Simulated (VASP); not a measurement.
Input of a VASP 6.6.1 run:

Contents of INCAR:

```
PREC = Accurate
ENCUT = 520
EDIFF = 1E-6
ISMEAR = 0
SIGMA = 0.02
LREAL = False
LASPH = True
NELM = 80
ALGO = Normal
ISIF = 2
LWAVE = False
LCHARG = False
GGA = PS
NBANDS = 18
```

Contents of KPOINTS:

```
Automatic mesh
0
Gamma
  6 6 4
```

POSCAR

```
N
1.0
    4.6258169325      0.0000000000      0.0000000000
   -2.3129084662      4.0060749768      0.0000000000
    0.0000000000      0.0000000000      7.0112486719
N
4
Direct
    0.3333333333      0.6666666667      0.3284378649
    0.3333333333      0.6666666667      0.1715621351
    0.6666666667      0.3333333333      0.8284378649
    0.6666666667      0.3333333333      0.6715621351
```

Potentials or basis: VASP PAW PBE potentials, release 64 (N).

Command:

```console
$ cat potpaw_PBE.64/N/POTCAR > POTCAR
$ mpirun -np 1 vasp_std > vasp.out
```

(1) Estimate the band gap on the k mesh.

(2) Predict the pressure.

(3) What does it give for the largest force?

Answers

(1) 7.32 eV (least direct gap 7.57 eV).

(2) 1.6 GPa.

(3) 1.884 eV/Å.

Caveat: the standard files for N, O and F lose accuracy on very short bonds; this functional lacks dispersion, which holds the molecules together, so the pressure and a relaxed volume are unreliable; the PAW data sets were made with another functional, which shifts forces and pressure a little.

The PBEsol single point behind this (4 atoms in its input) took 48 s of wall time on one MPI rank of Intel Xeon Platinum 8259CL (Skylake/Cascade Lake). The host was shared with other jobs.
